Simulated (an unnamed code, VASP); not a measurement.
OsRu in VASP and in the unnamed code

```
Ru Os
1.0
     2.72509    0.00000    0.00000
    -1.36255    2.36000    0.00000
     0.00000    0.00000    4.30637
Ru Os
1 1
Cartesian
  0.0000 0.0000 0.0000
  0.0000 1.5733 2.1532
```

Alike in both runs: task single point; functional PBEsol; k mesh 15 × 15 × 9; occupations fermi-dirac, width 0.05 eV; no spin polarisation.

|  | VASP | unnamed code |
| --- | --- | --- |
| version | VASP 6.6.1 | unnamed code |
| potentials or method | VASP PAW PBE potentials, release 64 (Ru_pv, Os), cutoff 520 eV | all-electron LAPW, scalar-relativistic |

```tsv
	VASP	unnamed code	unnamed code less VASP
pressure (GPa)	-6.3	-6.6	-0.22
traceless stress, the component that is largest in VASP (GPa)	0.14	0.01	-0.128
```

VASP's potentials were made for PBE, not for PBEsol. The unnamed code ran all-electron here, and VASP with PAW potentials.

Neither program's run includes spin-orbit coupling.

How long it took:

- unnamed code: 136 s of wall time on 1 thread of an Arm Neoverse V1, started by `dft run input.yaml --threads 1 --pin off --max-ram 2048MiB --backend cpu --events-out ev --progress --plain --runs-dir out`.

Each time is that of a single run on a shared host, so it is rough. A time includes anything else that the run computed. The unnamed code was a development build. These times show the scale of the cost.
